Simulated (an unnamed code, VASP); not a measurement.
# One calculation of NaCaMgC6N6, two programs

INCAR

```
SYSTEM = NaCaMgC6N6
ALGO = Normal ; EDIFF = 1E-7
ENCUT = 520 ; GGA = PE
ISIF = 2 ; ISMEAR = 0
ISPIN = 2 ; LASPH = .TRUE.
LCHARG = .FALSE. ; LORBIT = 11
LREAL = Auto ; LWAVE = .FALSE.
MAGMOM = 0 0 0 1 1 1 1 1 1 1 1 1 1 1 1 ; NBANDS = 54
NELM = 150 ; PREC = Accurate
SIGMA = 0.1
```

KPOINTS

```
k-points
0
G
  4 4 4
  0 0 0
```

File POSCAR:

```
NaCaMgC6N6
1.0
    0.0000000000      5.8403557460      5.8403557460
    5.8403557460      0.0000000000      5.8403557460
    5.8403557460      5.8403557460      0.0000000000
Na Ca Mg C N
1 1 1 6 6
Direct
    0.2500000000      0.2500000000      0.2500000000
    0.5000000000      0.5000000000      0.5000000000
    0.0000000000      0.0000000000      0.0000000000
    0.8069927558      0.1930072442      0.1930072442
    0.8069927558      0.1930072442      0.8069927558
    0.8069927558      0.8069927558      0.1930072442
    0.1930072442      0.8069927558      0.8069927558
    0.1930072442      0.8069927558      0.1930072442
    0.1930072442      0.1930072442      0.8069927558
    0.7069425202      0.2930574798      0.2930574798
    0.7069425202      0.2930574798      0.7069425202
    0.7069425202      0.7069425202      0.2930574798
    0.2930574798      0.7069425202      0.7069425202
    0.2930574798      0.7069425202      0.2930574798
    0.2930574798      0.2930574798      0.7069425202
```

Input for the unnamed code:

```yaml
crystal:
  lattice:
    - [0.0, 5.840355746, 5.840355746]
    - [5.840355746, 0.0, 5.840355746]
    - [5.840355746, 5.840355746, 0.0]
  atoms:
    - { symbol: Na, position: [0.25, 0.25, 0.25] }
    - { symbol: Ca, position: [0.5, 0.5, 0.5] }
    - { symbol: Mg, position: [0.0, 0.0, 0.0] }
    - { symbol: C, position: [0.8069927558, 0.1930072442, 0.1930072442], spin: 1.0 }
    - { symbol: C, position: [0.8069927558, 0.1930072442, 0.8069927558], spin: 1.0 }
    - { symbol: C, position: [0.8069927558, 0.8069927558, 0.1930072442], spin: 1.0 }
    - { symbol: C, position: [0.1930072442, 0.8069927558, 0.8069927558], spin: 1.0 }
    - { symbol: C, position: [0.1930072442, 0.8069927558, 0.1930072442], spin: 1.0 }
    - { symbol: C, position: [0.1930072442, 0.1930072442, 0.8069927558], spin: 1.0 }
    - { symbol: "N", position: [0.7069425202, 0.2930574798, 0.2930574798], spin: 1.0 }
    - { symbol: "N", position: [0.7069425202, 0.2930574798, 0.7069425202], spin: 1.0 }
    - { symbol: "N", position: [0.7069425202, 0.7069425202, 0.2930574798], spin: 1.0 }
    - { symbol: "N", position: [0.2930574798, 0.7069425202, 0.7069425202], spin: 1.0 }
    - { symbol: "N", position: [0.2930574798, 0.7069425202, 0.2930574798], spin: 1.0 }
    - { symbol: "N", position: [0.2930574798, 0.2930574798, 0.7069425202], spin: 1.0 }
basis:
  ecutwfc: 420
kpoints:
  mp_grid: { grid: [4, 4, 4] }
hamiltonian:
  xc: pbe
scf:
  occupations: { method: gaussian, width: 0.1 }
  lower_state_search: "off"
output:
  forces: true
  stress: true
  eigenvalues: true
  populations: true
magnetization:
  spin_polarized: true
```

Alike in both runs: task single point; functional PBE; k mesh 4 × 4 × 4; occupations gaussian, width 0.1 eV; collinear spin.

|  | VASP | unnamed code |
| --- | --- | --- |
| version | VASP 6.6.1 | unnamed code |
| potentials or method | VASP PAW PBE potentials, release 64 (Na_pv, Ca_sv, Mg, C, N) | scalar-relativistic, plane waves, PAW |
| plane-wave cutoff (eV) | 520 | 420 |
| valence electrons in the cell | 73 | 83 |

VASP gave:

```
gap on the k mesh at the Fermi level (eV)                     : none
pressure (GPa)                                                : 0.7
rms of the force components (eV/Å)                            : 0.193
net moment per atom (μB)                                      : 0.07
size of the moment on the site where the two differ most (μB) : 0.09
```

Q: What did the unnamed code give for the same quantities?

A: gap on the k mesh at the Fermi level (eV): none; pressure (GPa): 0.3; rms of the force components (eV/Å): 0.019; net moment per atom (μB): 0.07; size of the moment on the site where the two differ most (μB): 0.04.

Site moments also hang on the region over which each program counts them. Atom by atom the forces differ by 0.210 eV/Å (rms over components). A gap of «none» marks a metal or a gap that the smearing closes. One of these differences is far larger than is usual between the two programs; its cause wasn't traced. VASP's potentials hold 73 valence electrons a cell and the unnamed code's 83, so a difference there can come from the potentials and not from the codes. The unnamed code's warnings: seeded moment not kept.

Noted on VASP's run: the standard files for N, O and F lose accuracy on very short bonds.

Time and hardware:

|  | unnamed code | VASP |
| --- | --- | --- |
| wall time | 55 s | not given |
| run on | 1 thread | 1 core |
| processor | Intel Xeon Platinum 8259CL (Skylake/Cascade Lake) | Intel Xeon Platinum 8259CL (Skylake/Cascade Lake) |
| launch command | `dft run input.yaml --threads 1 --pin off --max-ram 2560MiB --backend cpu --events-out ev --progress --plain --runs-dir out` | `mpirun -np 1 vasp_std > vasp.out` |

Each run was timed once on a host shared with other jobs, which can slow it. A run may also have computed things that aren't shown. The unnamed code was a development build. These times show the scale of the cost.
